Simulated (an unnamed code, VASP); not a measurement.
AlP in VASP and in the unnamed code

```
Al P
1.0
     0.00000    2.71683    2.71683
     2.71683    0.00000    2.71683
     2.71683    2.71683    0.00000
Al P
1 1
Direct
  0.00000 0.00000 0.00000
  0.25000 0.25000 0.25000
```

Alike in both runs: functional LDA; k mesh 8 × 8 × 8; occupations gaussian, width 0.02 eV; no spin polarisation.

The unnamed code relaxed the structure, and its values are those at the end. VASP's run is a single point on that final structure, the one shown.

|  | VASP | unnamed code |
| --- | --- | --- |
| version | VASP 6.6.1 | unnamed code |
| potentials or method | VASP PAW LDA potentials, release 64 (Al, P), cutoff 500 eV | scalar-relativistic, plane waves, PAW |
| valence electrons in the cell | 8 | 8 |

```tsv
	VASP	unnamed code	unnamed code less VASP
gap on the k mesh at the Fermi level (eV)	1.41	1.42	+0.005
least direct gap on the mesh (eV)	3.24	3.23	-0.016
pressure (GPa)	0.1	0.0	-0.05
```

LDA's correlation is that of Perdew and Zunger in VASP and of Perdew and Wang (1992) in the unnamed code.

Cost of the runs:

- unnamed code: 2.7 s of wall time on 2 threads of an Intel Xeon Platinum 8488C (Sapphire Rapids), started by `dft run input.yaml --threads 2 --pin off --max-ram 5120MiB --backend cpu --events-out ev --progress --plain --runs-dir out`.

Each time is that of a single run on a host shared with other jobs, which can slow it. The unnamed code's time covers its whole relaxation, of 4 steps. The unnamed code was a development build.
